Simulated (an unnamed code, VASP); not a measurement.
**Al2O3 in VASP and in the unnamed code**

```
CELL_PARAMETERS angstrom
0.00000 0.00000 -2.99543
-4.62895 0.00000 0.00000
-1.15724 9.60880 0.00000
ATOMIC_POSITIONS crystal
Al 0.50000 0.35619 0.91540
Al 0.50000 0.35151 0.25380
Al 0.00000 0.89659 0.75380
Al 0.00000 0.81111 0.41540
O 0.50000 0.06555 0.80720
O 0.00000 0.85385 0.58460
O 0.00000 0.15585 0.30720
O 0.00000 0.55185 0.86200
O 0.50000 0.64215 0.36200
O 0.50000 0.47885 0.08460
```

Alike in both runs: task single point; functional r2SCAN; k mesh 7 × 5 × 3; occupations gaussian, width 0.05 eV; no spin polarisation.

```csv
,VASP,unnamed code
version,VASP 6.6.1,unnamed code
potentials or method,"VASP PAW PBE potentials, release 64 (Al, O)","scalar-relativistic, plane waves, PAW"
plane-wave cutoff (eV),660,500
valence electrons in the cell,48,48
```

|  | VASP | unnamed code | unnamed code less VASP |
| --- | --- | --- | --- |
| gap on the k mesh at the Fermi level (eV) | 2.83 | 2.84 | +0.008 |
| least direct gap on the mesh (eV) | 2.84 | 2.85 | +0.008 |
| pressure (GPa) | -0.9 | -0.6 | +0.31 |
| traceless stress, the component that is largest in VASP (GPa) | 3.27 | 3.40 | +0.129 |
| rms of the force components (eV/Å) | 0.790 | 0.784 | -0.0059 |

VASP's potentials were made for PBE, not for r2SCAN. Atom by atom the forces differ by 0.024 eV/Å (rms over components).

Run times:

|  | VASP | unnamed code |
| --- | --- | --- |
| wall time | not given | 17 s |
| run on | 1 core | 2 threads |
| processor | virtual AMD Turin | Arm Neoverse V2 |
| launch command | `mpirun -np 1 vasp_std > vasp.out` | `dft run input.yaml --threads 2 --pin off --max-ram 5120MiB --backend cpu --events-out ev --progress --plain --runs-dir out` |

Each run was timed once on a shared host, so it is rough. A time includes anything else that the run computed. The unnamed code was a development build. These times show the scale of the cost.
